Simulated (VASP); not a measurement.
# AlN (P6_3mc) in VASP: electric field gradients with LDA

Aim: the electric field gradients of AlN with LDA.

Program: VASP 6.6.1. These are calculated values, not measurements. Logs are shortened: lines on timing, memory, paths and dates and some standing lists are left out, and cuts for length are marked.

## Step 1: The cell of the first run

It takes space group P6_3mc (No. 186, hexagonal). Conventional cell: a = 3.089 Å, b = 3.089 Å, c = 4.943 Å, α = 90.00°, β = 90.00°, γ = 120.00°. Al (site symmetry 3m) has 4 N at 1.88 to 1.89 Å within 2.5 Å. N (site symmetry 3m) has 4 Al at 1.88 to 1.89 Å within 2.5 Å.

## Step 2: Electric field gradients, LDA

Input file INCAR:

```
ALGO = Normal
EDIFF = 1E-8
ENCUT = 520
GGA = CA
GGA_COMPAT = False
ISIF = 2
ISMEAR = 0
LASPH = True
LCHARG = False
LEFG = True
LREAL = False
LWAVE = False
NBANDS = 16
NELM = 120
PREC = Accurate
SIGMA = 0.01
```

Input file KPOINTS:

```
k-points
0
Gamma
  12 12 6
```

Input file POSCAR:

```
AlN
1.0
    3.0887697108      0.0000000000      0.0000000000
   -1.5443848554      2.6749530360      0.0000000000
    0.0000000000      0.0000000000      4.9432751879
Al N
2 2
Direct
    0.3333333333      0.6666666667     -0.0009915366
    0.6666666667      0.3333333333      0.4990084634
    0.3333333333      0.6666666667      0.3809915366
    0.6666666667      0.3333333333      0.8809915366
```

Potentials or basis: VASP PAW LDA potentials, release 64 (Al, N).

On the command line:

```sh
$ cat potpaw_LDA.64/Al/POTCAR potpaw_LDA.64/N/POTCAR > POTCAR
$ mpirun -np 1 vasp_std > vasp.out
```

OUTCAR:

```text
EDIFF = 1E-8
   ENCUT = 520
   GGA = CA
   ISIF = 2
   ISMEAR = 0
   LASPH = True
   LREAL = False
   NELM = 120
   PREC = Accurate

 ion  position               nearest neighbor table
   1  0.333  0.667  0.999-   4 1.88   4 1.88   4 1.88   3 1.89   2 3.05   2 3.05   2 3.05   2 3.05
                             2 3.05   2 3.05
   2  0.667  0.333  0.499-   3 1.88   3 1.88   3 1.88   4 1.89   1 3.05   1 3.05   1 3.05   1 3.05
                             1 3.05   1 3.05
   3  0.333  0.667  0.381-   2 1.88   2 1.88   2 1.88   1 1.89
   4  0.667  0.333  0.881-   1 1.88   1 1.88   1 1.88   2 1.89

  LATTYP: Found a hexagonal cell.
 ALAT       =     3.0887697108
 C/A-ratio  =     1.6004026362

  Lattice vectors:

 A1 = (   3.0887697108,   0.0000000000,   0.0000000000)
 A2 = (  -1.5443848554,   2.6749530360,   0.0000000000)
 A3 = (   0.0000000000,   0.0000000000,   4.9432751879)

Analysis of symmetry for initial positions (statically):
=====================================================================
 Subroutine PRICEL returns:
 Original cell was already a primitive cell.

 Routine SETGRP: Setting up the symmetry group for a
 hexagonal supercell.

 Subroutine GETGRP returns: Found 12 space group operations
 (whereof  6 operations were pure point group operations)
 out of a pool of 24 trial point group operations.

The static configuration has the point symmetry C_3v.
 The point group associated with its full space group is C_6v.

Analysis of symmetry for dynamics (positions and initial velocities):
=====================================================================
 Subroutine PRICEL returns:
 Original cell was already a primitive cell.

 Routine SETGRP: Setting up the symmetry group for a
 hexagonal supercell.

 Subroutine GETGRP returns: Found 12 space group operations
 (whereof  6 operations were pure point group operations)
 out of a pool of 24 trial point group operations.

The dynamic configuration has the point symmetry C_3v.
 The point group associated with its full space group is C_6v.

 Subroutine INISYM returns: Found 12 space group operations
 (whereof  6 operations are pure point group operations),
 and found     1 'primitive' translations

----------------------------------------------------------------------------------------

                                     Primitive cell

  volume of cell :      40.8429

  direct lattice vectors                    reciprocal lattice vectors
     3.088769711  0.000000000  0.000000000     0.323753499  0.186919170  0.000000000
    -1.544384855  2.674953036  0.000000000     0.000000000  0.373838339  0.000000000
     0.000000000  0.000000000  4.943275188     0.000000000  0.000000000  0.202295030

  length of vectors
     3.088769711  3.088769711  4.943275188     0.373838339  0.373838339  0.202295030

  position of ions in fractional coordinates (direct lattice)
     0.333333333  0.666666667  0.999008463
     0.666666667  0.333333333  0.499008463
     0.333333333  0.666666667  0.380991537
     0.666666667  0.333333333  0.880991537

  ion indices of the primitive-cell ions
   primitive index   ion index
                 1           1
                 2           2
                 3           3
                 4           4

----------------------------------------------------------------------------------------

 KPOINTS: k-points

Automatic generation of k-mesh.
 Grid dimensions read from file:
 generate k-points for:   12   12    6

 Generating k-lattice:

  Cartesian coordinates                     Fractional coordinates (reciprocal lattice)
     0.026979458  0.015576597  0.000000000     0.083333333  0.000000000  0.000000000
     0.000000000  0.031153195  0.000000000     0.000000000  0.083333333  0.000000000
     0.000000000  0.000000000  0.033715838     0.000000000  0.000000000  0.166666667

[... 46 lines left out ...]
 SYSTEM =  unknown system
   PREC   = accura    normal or accurate (medium, high low for compatibility)
   ISTART =      0    job   : 0-new  1-cont  2-samecut
   ICHARG =      2    charge: 1-file 2-atom 10-const
   ISPIN  =      1    spin polarized calculation?
   LNONCOLLINEAR =      F non collinear calculations
   LSORBIT =      F    spin-orbit coupling
   LASPH  =      T    aspherical Exc in radial PAW
   ENCUT  =  520.0 eV  38.22 Ry    6.18 a.u.   5.74  5.74  9.19*2*pi/ulx,y,z
   NELM   =    120;   NELMIN=  2; NELMDL= -5     # of ELM steps
   EDIFF  = 0.1E-07   stopping-criterion for ELM
   LREAL  =      F    real-space projection
   EDIFFG = 0.1E-06   stopping-criterion for IOM
   NSW    =      0    number of steps for IOM
   IBRION =     -1    ionic relax: 0-MD 1-quasi-New 2-CG
   NFREE  =      0    steps in history (QN), initial steepest desc. (CG)
   ISIF   =      2    stress and relaxation
   ISYM   =      2    0-nonsym 1-usesym 2-fastsym
   POTIM  = 0.5000    time-step for ionic-motion
   TEBEG  =    0.0;   TEEND  =   0.0 temperature during run
   PSTRESS=    0.0 pullay stress
   NELECT =      16.0000    total number of electrons
   NUPDOWN=      -1.0000    fix difference up-down
   EMIN   =  10.00;   EMAX   =-10.00  energy-range for DOS
   EFERMI =   0.00;   METHOD = LEGACY
   ISMEAR =     0;   SIGMA  =   0.01  broadening in eV -4-tet -1-fermi 0-gaus
   EFERMI_NEDOS =   21; number of points for ismear=-14 and -15
   IALGO  =     38    algorithm
   IMIX   =      4    mixing-type and parameters
     AMIX     =   0.40;   BMIX     =  1.00
     AMIX_MAG =   1.60;   BMIX_MAG =  1.00
  volume/ion in A,a.u.               =      10.21        68.91
  Fermi-wavevector in a.u.,A,eV,Ry     =   1.197869  2.263644 19.522866  1.434890
  Thomas-Fermi vector in A             =   2.333773
   LORBIT       =      0    0 simple, 1 ext, 2 COOP (PROOUT), +10 PAW based schemes
   GGA     = CA    functional components
   LHFCALC =     F    Hartree Fock is set to
   AEXX    =    0.0000 exact exchange contribution
   IVDW    =     0    specifies the selected vdW correction
   LEPSILON=     F    determine dielectric tensor
   LRPA    =     F    only Hartree local field effects (RPA)
 non-spin polarized calculation
 Gauss-broadening in eV      SIGMA  =   0.01
  energy-cutoff  :      520.00
  volume of cell :       40.84
 maximum number of plane-waves:      1124
 NGX is ok and might be reduce to    24

 number of electron      15.9999997 magnetization

 Free energy of the ion-electron system (eV)
  ---------------------------------------------------
  ext. energy  EPLUGINS =         0.00000000
  ---------------------------------------------------
  free energy    TOTEN  =       -32.84105666 eV

  energy without entropy =      -32.84105666  energy(sigma->0) =      -32.84105666

 E-fermi :   6.1869     XC(G=0): -11.3431

 val. band max:        6.1145666571   @ k =   0.0000   0.0000   0.0000
 cond. band min:      10.5379273424   @ k =   0.0000   0.0000   0.0000
 fundamental gap:      4.4233606854
 Fermi energy:         6.1869306593

 k-point     1 :       0.0000    0.0000    0.0000
  band No.  band energies     occupation
      1      -9.0586      2.00000
      2      -6.7648      2.00000
      3      -0.0395      2.00000
      4       5.2245      2.00000
      5       5.2245      2.00000
      6       5.8860      2.00000
[... 433 lines left out ...]
      3       1.0815      2.00000
      4       2.0972      2.00000
      5       2.6959      2.00000
      6       4.2904      2.00000
[... 8 lines left out ...]
     15      18.5793      0.00000
     16      20.4088      0.00000

 [... further k-points ...]

------------------------ aborting loop because EDIFF is reached ----------------------------------------

  FORCE on cell =-STRESS in cart. coord.  units (eV):
  Direction    XX          YY          ZZ          XY          YZ          ZX
  --------------------------------------------------------------------------------------
  -------------------------------------------------------------------------------------
  Total        0.1628958      0.1628958      0.1583743      0.0000000      0.0000000      0.0000000
  in kB        6.3900466      6.3900466      6.2126772      0.0000000      0.0000000      0.0000000
  external PRESSURE =       6.3309235 kB  Pullay stress =       0.0000000 kB

 VOLUME and BASIS-vectors are now :
 -----------------------------------------------------------------------------
  energy-cutoff  :      520.00
  volume of cell :       40.84
      direct lattice vectors                 reciprocal lattice vectors
     3.088769711  0.000000000  0.000000000     0.323753499  0.186919170  0.000000000
    -1.544384855  2.674953036  0.000000000     0.000000000  0.373838339  0.000000000
     0.000000000  0.000000000  4.943275188     0.000000000  0.000000000  0.202295030

 POSITION                                       TOTAL-FORCE (eV/Angst)
 -----------------------------------------------------------------------------------
     -0.00000      1.78330      4.93837        -0.000000     -0.000000     -0.000560
      1.54438      0.89165      2.46674        -0.000000     -0.000000     -0.000560
     -0.00000      1.78330      1.88335        -0.000000      0.000000      0.000560
      1.54438      0.89165      4.35498         0.000000     -0.000000      0.000560
 -----------------------------------------------------------------------------------
    total drift:                               -0.000000      0.000000     -0.000753

  FREE ENERGIE OF THE ION-ELECTRON SYSTEM (eV)
  ---------------------------------------------------
  free  energy   TOTEN  =       -32.8410566614 eV

  energy  without entropy=      -32.8410566614  energy(sigma->0) =      -32.84105666

 Electric field gradients (V/A^2)
---------------------------------------------------------------------
 ion       V_xx      V_yy      V_zz      V_xy      V_xz      V_yz
---------------------------------------------------------------------
   1      -2.618    -2.618     5.236     0.000    -0.000     0.000
   2      -2.618    -2.618     5.236     0.000     0.000    -0.000
   3      -0.000     0.001    -0.001     0.001     0.000    -0.000
   4      -0.000     0.001    -0.001     0.001    -0.000     0.000
---------------------------------------------------------------------

 Electric field gradients after diagonalization (V/A^2)
 (convention: |V_zz| > |V_xx| > |V_yy|)
----------------------------------------------------------------------
 ion       V_xx      V_yy      V_zz     asymmetry (V_yy - V_xx)/ V_zz
----------------------------------------------------------------------
   1      -2.618    -2.618     5.236       0.000
   2      -2.618    -2.618     5.236       0.000
   3      -0.001    -0.000     0.001       0.159
   4      -0.001    -0.000     0.001       0.159
----------------------------------------------------------------------

           NMR quadrupolar parameters

 Cq : quadrupolar parameter    Cq=e*Q*V_zz/h
 eta: asymmetry parameters     (V_yy - V_xx)/ V_zz
 Q  : nuclear electric quadrupole moment in mb (millibarn)
----------------------------------------------------------------------
 ion       Cq(MHz)       eta       Q (mb)
----------------------------------------------------------------------
   1       0.013       0.000       1.000
   2       0.013       0.000       1.000
   3       0.000       0.159       1.000
   4       0.000       0.159       1.000
----------------------------------------------------------------------
```

Run time: 59 s. Hardware: 1 thread of AMD EPYC 7R13 (Zen 3), shared host; peak memory 0.13 GiB.

Results:

```yaml
Free_energy: -32.8411 eV
Pressure: 0.6 GPa
Band_gap_on_the_k_mesh: 4.42 eV
Largest_electric_field_gradient_by_atom: Al +5.2; N -0.0 V/Å²
```

Levels at points of the mesh, in eV from the valence-band top:
```
           k point  band 4  band 5  band 6  band 7  band 8  band 9  band 10  band 11  band 12  band 13
(0.00, 0.00, 0.00)   -0.89   -0.89   -0.23   -0.23    0.00    4.42     6.73    10.66    11.10    11.10
(0.50, 0.00, 0.00)   -4.26   -3.44   -2.15   -1.84   -0.71    5.72     5.73     8.27    10.29    10.85
(0.00, 0.00, 0.50)   -3.37   -0.57   -0.57   -0.57   -0.57    6.61     6.61    10.32    10.32    11.42
(0.50, 0.00, 0.50)   -5.75   -1.51   -1.51   -1.40   -1.40    5.26     5.26     9.21     9.21    11.91
```

Electric field gradients, principal values (V/Å²):
```csv
atom,least,middle,greatest (by size)
1 Al,-2.618,-2.618,5.236
2 Al,-2.618,-2.618,5.236
3 N,0.000,-0.001,0.001
4 N,0.000,-0.001,0.001
```

Caveat: without QUAD_EFG the Cq values of the log hold for a quadrupole moment of 1 mb, not for the nuclei.
